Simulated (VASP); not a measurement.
# Cr (I4/mmm) in VASP: notebook

Cr is run at these levels: PBE; tasks: single point.

All numbers are computed with VASP 6.6.1; they aren't measurements. Logs are shortened: lines on timing, memory, paths and dates and some standing lists are left out, and cuts for length are marked.

## (1) The cell of the first run

The structure is tetragonal, space group I4/mmm (No. 139). Conventional cell: a = 2.884 Å, b = 2.884 Å, c = 3.100 Å, α = 90.00°, β = 90.00°, γ = 90.00°. Within 3.4 Å of Cr (site symmetry 4/mmm) lie 14 Cr at 2.56 to 3.10 Å.

## (2) Single point, PBE (strain +0.0750 x Voigt [1, 0, 0, 0, 0, 0])

Contents of INCAR:

```
SYSTEM = Cr
PREC     = Accurate       ! precision mode
ENCUT    = 520            ! plane-wave cutoff, eV
EDIFF    = 1E-7           ! SCF threshold, eV
ISMEAR   = 0              ! smearing method
SIGMA    = 0.15           ! smearing width, eV
LREAL    = .False.        ! projectors in reciprocal space
LASPH    = .True.         ! aspherical terms in the spheres
NELM     = 100            ! most SCF steps
ALGO     = Fast           ! electronic algorithm
ISIF     = 2              ! what is computed and relaxed
LWAVE    = .False.        ! write WAVECAR
LCHARG   = .False.        ! write CHGCAR
GGA      = PE             ! functional
NBANDS   = 12             ! bands
```

Contents of KPOINTS:

```
regular mesh
0
Gamma
  24 24 24
  0 0 0
```

Contents of POSCAR:

```
Cr
1.0
   -1.5500962500      1.4419500000      1.4419500000
    1.5500962500     -1.4419500000      1.4419500000
    1.5500962500      1.4419500000     -1.4419500000
Cr
1
Direct
    0.0000000000      0.0000000000      0.0000000000
```

Potentials or basis: VASP PAW PBE potentials, release 64 (Cr_pv).

The run is started by

```sh
> cat potpaw_PBE.64/Cr_pv/POTCAR > POTCAR
> mpirun -np 1 vasp_std > vasp.out
```

OUTCAR:

```text
SYSTEM = Cr
   PREC = Accurate
   ENCUT = 520
   EDIFF = 1E-7
   ISMEAR = 0
   LREAL = .False.
   LASPH = .True.
   NELM = 100
   ISIF = 2
   GGA = PE

 ion  position               nearest neighbor table
   1  0.000  0.000  0.000-

  LATTYP: Found a body centered tetragonal cell.
 ALAT       =     2.8839000000
 C/A-ratio  =     1.0750000000

  Lattice vectors:

 A1 = (  -1.5500962500,   1.4419500000,  -1.4419500000)
 A2 = (  -1.5500962500,  -1.4419500000,   1.4419500000)
 A3 = (   1.5500962500,   1.4419500000,   1.4419500000)

Analysis of symmetry for initial positions (statically):
=====================================================================
 Subroutine PRICEL returns:
 Original cell was already a primitive cell.

 Routine SETGRP: Setting up the symmetry group for a
 body centered tetragonal supercell.

 Subroutine GETGRP returns: Found 16 space group operations
 (whereof 16 operations were pure point group operations)
 out of a pool of 16 trial point group operations.

The static configuration has the point symmetry D_4h.

Analysis of symmetry for dynamics (positions and initial velocities):
=====================================================================
 Subroutine PRICEL returns:
 Original cell was already a primitive cell.

 Routine SETGRP: Setting up the symmetry group for a
 body centered tetragonal supercell.

 Subroutine GETGRP returns: Found 16 space group operations
 (whereof 16 operations were pure point group operations)
 out of a pool of 16 trial point group operations.

The dynamic configuration has the point symmetry D_4h.

 Subroutine INISYM returns: Found 16 space group operations
 (whereof 16 operations are pure point group operations),
 and found     1 'primitive' translations

----------------------------------------------------------------------------------------

                                     Primitive cell

  volume of cell :      12.8920

  direct lattice vectors                    reciprocal lattice vectors
    -1.550096250  1.441950000  1.441950000     0.000000000  0.346752661  0.346752661
     1.550096250 -1.441950000  1.441950000     0.322560615  0.000000000  0.346752661
     1.550096250  1.441950000 -1.441950000     0.322560615  0.346752661  0.000000000

  length of vectors
     2.561491360  2.561491360  2.561491360     0.490382316  0.473585007  0.473585007

  position of ions in fractional coordinates (direct lattice)
     0.000000000  0.000000000  0.000000000

  ion indices of the primitive-cell ions
   primitive index   ion index
                 1           1

----------------------------------------------------------------------------------------

 KPOINTS: regular mesh

Automatic generation of k-mesh.
 Grid dimensions read from file:
 generate k-points for:   24   24   24

 Generating k-lattice:

  Cartesian coordinates                     Fractional coordinates (reciprocal lattice)
     0.000000000  0.014448028  0.014448028     0.041666667  0.000000000  0.000000000
     0.013440026  0.000000000  0.014448028     0.000000000  0.041666667 -0.000000000
     0.013440026  0.014448028  0.000000000     0.000000000 -0.000000000  0.041666667

  Length of vectors
     0.020432597  0.019732709  0.019732709

  Shift w.r.t. Gamma in fractional coordinates (k-lattice)
     0.000000000  0.000000000  0.000000000

 Subroutine IBZKPT returns following result:
 ===========================================

 Found   1063 irreducible k-points:

 Following reciprocal coordinates:
            Coordinates               Weight
  0.000000  0.000000  0.000000      1.000000
  0.041667  0.000000  0.000000      4.000000
  0.083333  0.000000  0.000000      4.000000
  0.125000  0.000000  0.000000      4.000000
  0.166667  0.000000  0.000000      4.000000
  0.208333  0.000000  0.000000      4.000000
[... 16 lines left out ...]
  0.375000  0.041667  0.000000     16.000000
  0.416667  0.041667  0.000000     16.000000
 [... further k-points ...]
   k-points           NKPTS =   1063   k-points in BZ     NKDIM =   1063   number of bands    NBANDS=     12
   number of dos      NEDOS =    301   number of ions     NIONS =      1
   total plane-waves  NPLWV =   8000
   dimension x,y,z NGX =    20 NGY =   20 NGZ =   20
   dimension x,y,z NGXF=    40 NGYF=   40 NGZF=   40
   ions per type =               1
   NGX,Y,Z   is equivalent  to a cutoff of  12.98, 12.98, 12.98 a.u.
   NGXF,Y,Z  is equivalent  to a cutoff of  25.96, 25.96, 25.96 a.u.
 SYSTEM =  Cr
   PREC   = accura    normal or accurate (medium, high low for compatibility)
   ISTART =      0    job   : 0-new  1-cont  2-samecut
   ICHARG =      2    charge: 1-file 2-atom 10-const
   ISPIN  =      1    spin polarized calculation?
   LNONCOLLINEAR =      F non collinear calculations
   LSORBIT =      F    spin-orbit coupling
   LASPH  =      T    aspherical Exc in radial PAW
   ENCUT  =  520.0 eV  38.22 Ry    6.18 a.u.   4.76  4.76  4.76*2*pi/ulx,y,z
   NELM   =    100;   NELMIN=  2; NELMDL= -5     # of ELM steps
   EDIFF  = 0.1E-06   stopping-criterion for ELM
   LREAL  =      F    real-space projection
   EDIFFG = 0.1E-05   stopping-criterion for IOM
   NSW    =      0    number of steps for IOM
   IBRION =     -1    ionic relax: 0-MD 1-quasi-New 2-CG
   NFREE  =      0    steps in history (QN), initial steepest desc. (CG)
   ISIF   =      2    stress and relaxation
   ISYM   =      2    0-nonsym 1-usesym 2-fastsym
   POTIM  = 0.5000    time-step for ionic-motion
   TEBEG  =    0.0;   TEEND  =   0.0 temperature during run
   PSTRESS=    0.0 pullay stress
   NELECT =      12.0000    total number of electrons
   NUPDOWN=      -1.0000    fix difference up-down
   EMIN   =  10.00;   EMAX   =-10.00  energy-range for DOS
   EFERMI =   0.00;   METHOD = LEGACY
   ISMEAR =     0;   SIGMA  =   0.15  broadening in eV -4-tet -1-fermi 0-gaus
   EFERMI_NEDOS =   21; number of points for ismear=-14 and -15
   IALGO  =     68    algorithm
   IMIX   =      4    mixing-type and parameters
     AMIX     =   0.40;   BMIX     =  1.00
     AMIX_MAG =   1.60;   BMIX_MAG =  1.00
  volume/ion in A,a.u.               =      12.89        87.00
  Fermi-wavevector in a.u.,A,eV,Ry     =   1.598437  3.020608 34.762903  2.555001
  Thomas-Fermi vector in A             =   2.695887
   LORBIT       =      0    0 simple, 1 ext, 2 COOP (PROOUT), +10 PAW based schemes
   GGA     = PE    functional components
   LHFCALC =     F    Hartree Fock is set to
   AEXX    =    0.0000 exact exchange contribution
   IVDW    =     0    specifies the selected vdW correction
   LEPSILON=     F    determine dielectric tensor
   LRPA    =     F    only Hartree local field effects (RPA)
 non-spin polarized calculation
 RMM-DIIS sequential band-by-band and
 Gauss-broadening in eV      SIGMA  =   0.15
  energy-cutoff  :      520.00
  volume of cell :       12.89
 maximum number of plane-waves:       362
   NGX =  9   NGY =  9   NGZ =  9

 number of electron      11.9999995 magnetization

 Free energy of the ion-electron system (eV)
  ---------------------------------------------------
  ext. energy  EPLUGINS =         0.00000000
  ---------------------------------------------------
  free energy    TOTEN  =        -9.37846476 eV

  energy without entropy =       -9.36914063  energy(sigma->0) =       -9.37380270

 E-fermi :   9.4804     XC(G=0): -13.0472

 val. band max:        9.4784261428   @ k =  -0.2917   0.2917   0.1667
 cond. band min:       9.4840133300   @ k =   0.4583  -0.0833   0.0417
 fundamental gap:      0.0055871872
 Fermi energy:         9.4803668697

 k-point     1 :       0.0000    0.0000    0.0000
  band No.  band energies     occupation
      1     -33.3893      2.00000
      2     -33.3672      2.00000
      3     -33.3672      2.00000
      4       2.0374      2.00000
      5       8.5669      2.00000
      6       8.5669      2.00000
      7       9.0495      1.99995
      8      10.1921      0.00000
      9      10.6881      0.00000
     10      16.5406      0.00000
     11      30.0062      0.00000
     12      31.4353      0.00000

 k-point     2 :       0.0417    0.0000    0.0000
  band No.  band energies     occupation
      1     -33.3932      2.00000
      2     -33.3784      2.00000
      3     -33.3677      2.00000
      4       2.1105      2.00000
      5       8.5365      2.00000
      6       8.6128      2.00000
      7       9.0402      1.99997
      8      10.2005      0.00000
      9      10.6616      0.00000
     10      16.5405      0.00000
     11      30.0428      0.00000
     12      31.1995      0.00000

 k-point     3 :       0.0833    0.0000    0.0000
  band No.  band energies     occupation
      1     -33.4113      2.00000
      2     -33.4048      2.00000
      3     -33.3692      2.00000
      4       2.3267      2.00000
      5       8.4482      2.00000
      6       8.7492      2.00000
      7       9.0072      1.99999
      8      10.2259      0.00000
      9      10.5935      0.00000
     10      16.5405      0.00000
     11      30.1471      0.00000
     12      30.5642      0.00000
[... 286 lines left out ...]
 k-point    23 :       0.3750    0.0417    0.0000
  band No.  band energies     occupation
      1     -33.9350      2.00000
      2     -33.5968      2.00000
      3     -33.3986      2.00000
      4       5.5535      2.00000
      5       7.1557      2.00000
      6       9.5084      0.79162
      7      10.7256      0.00000
      8      10.8972      0.00000
      9      11.6120      0.00000
     10      16.5367      0.00000
     11      20.4668      0.00000
     12      25.5749      0.00000

 k-point    24 :       0.4167    0.0417    0.0000
  band No.  band energies     occupation
      1     -33.9739      2.00000
      2     -33.6120      2.00000
      3     -33.4006      2.00000
      4       5.5884      2.00000
      5       7.0648      2.00000
      6      10.0321      0.00000
      7      10.7752      0.00000
      8      11.0200      0.00000
      9      11.9296      0.00000
     10      16.5341      0.00000
     11      19.3630      0.00000
     12      25.2057      0.00000

 [... further k-points ...]

------------------------ aborting loop because EDIFF is reached ----------------------------------------

  FORCE on cell =-STRESS in cart. coord.  units (eV):
  Direction    XX          YY          ZZ          XY          YZ          ZX
  --------------------------------------------------------------------------------------
  -------------------------------------------------------------------------------------
  Total       -2.7222325     -1.3018111     -1.3018111      0.0000000      0.0000000      0.0000000
  in kB     -338.3114772   -161.7854609   -161.7854609      0.0000000      0.0000000      0.0000000
  external PRESSURE =    -220.6274663 kB  Pullay stress =       0.0000000 kB

 VOLUME and BASIS-vectors are now :
 -----------------------------------------------------------------------------
  energy-cutoff  :      520.00
  volume of cell :       12.89
      direct lattice vectors                 reciprocal lattice vectors
    -1.550096250  1.441950000  1.441950000     0.000000000  0.346752661  0.346752661
     1.550096250 -1.441950000  1.441950000     0.322560615  0.000000000  0.346752661
     1.550096250  1.441950000 -1.441950000     0.322560615  0.346752661  0.000000000

 POSITION                                       TOTAL-FORCE (eV/Angst)
 -----------------------------------------------------------------------------------
      0.00000      0.00000      0.00000         0.000000     -0.000000      0.000000
 -----------------------------------------------------------------------------------
    total drift:                               -0.000000     -0.000000      0.000000

  FREE ENERGIE OF THE ION-ELECTRON SYSTEM (eV)
  ---------------------------------------------------
  free  energy   TOTEN  =        -9.3784647611 eV

  energy  without entropy=       -9.3691406336  energy(sigma->0) =       -9.37380270
```

It took 64 s on 1 thread of AMD EPYC 9R45 (Zen 5), shared host; peak memory 0.23 GiB.

Results:

| Quantity | Value |
| --- | --- |
| Free energy | -9.3785 eV |
| Pressure | -22.1 GPa |
| Band gap on the k mesh | zero (bands 6 and 7 overlap by 2.55 eV) |

Stress tensor (GPa, compression positive):
```
-33.83   0.00   0.00
  0.00 -16.18   0.00
  0.00   0.00 -16.18
```

Caveat: the cell differs from its parent crystal (strain +0.0750 x Voigt [1, 0, 0, 0, 0, 0]); the stress differs along the axes, from -34 to -16 GPa; the run has no spin polarisation. Spin polarisation is off, so any magnetic state and its effect on volume and gap are missing.

## (3) Single point, PBE (strain -0.1000 x Voigt [1, 0, 0, 0, 0, 0])

Contents of INCAR:

```
PREC = Accurate
ENCUT = 520
EDIFF = 1E-6
ISMEAR = 0
SIGMA = 0.15
LREAL = F
LASPH = T
NELM = 60
ALGO = Normal
ISIF = 2
LWAVE = F
LCHARG = F
GGA = PE
NBANDS = 12
```

Contents of KPOINTS:

```
regular mesh
0
Gamma
  24 24 24
```

Contents of POSCAR:

```
Cr
1.0
   -1.2977550000      1.4419500000      1.4419500000
    1.2977550000     -1.4419500000      1.4419500000
    1.2977550000      1.4419500000     -1.4419500000
Cr
1
Direct
    0.0000000000      0.0000000000      0.0000000000
```

Potentials or basis: VASP PAW PBE potentials, release 64 (Cr_pv).

The run is started by

```sh
> cat potpaw_PBE.64/Cr_pv/POTCAR > POTCAR
> mpirun -np 1 vasp_std > vasp.out
```

It took 42 s on 1 thread of AMD EPYC 9R45 (Zen 5), shared host; peak memory 0.2 GiB.

Results (log left out):

```
Free energy            : -9.3749 eV
Pressure               : 21.7 GPa
Band gap on the k mesh : zero (bands 6 and 7 overlap by 3.58 eV)
```

Stress tensor (GPa, compression positive):
```
49.27  0.00  0.00
 0.00  7.90  0.00
 0.00  0.00  7.90
```

Levels at points of the mesh, in eV from the Fermi level:
| k point | band 2 | band 3 | band 4 | band 5 | band 6 | band 7 | band 8 | band 9 | band 10 | band 11 |
| --- | --- | --- | --- | --- | --- | --- | --- | --- | --- | --- |
| (0.00, 0.00, 0.00) | -42.64 | -42.55 | -8.10 | -1.61 | -0.58 | -0.58 | 0.60 | 1.69 | 7.18 | 22.03 |
| (0.50, 0.00, 0.00) | -42.84 | -42.60 | -4.68 | -1.86 | 0.51 | 0.63 | 1.31 | 3.04 | 7.17 | 10.09 |
| (0.00, 0.50, 0.00) | -43.00 | -42.67 | -4.82 | -3.03 | 1.18 | 1.72 | 2.21 | 3.10 | 7.17 | 11.19 |
| (0.50, 0.50, 0.50) | -43.47 | -43.16 | -4.92 | -4.56 | 2.65 | 2.65 | 2.85 | 7.18 | 9.94 | 9.94 |

Caveat: the cell differs from its parent crystal (strain -0.1000 x Voigt [1, 0, 0, 0, 0, 0]); the stress differs along the axes, from 8 to 49 GPa; the run has no spin polarisation.
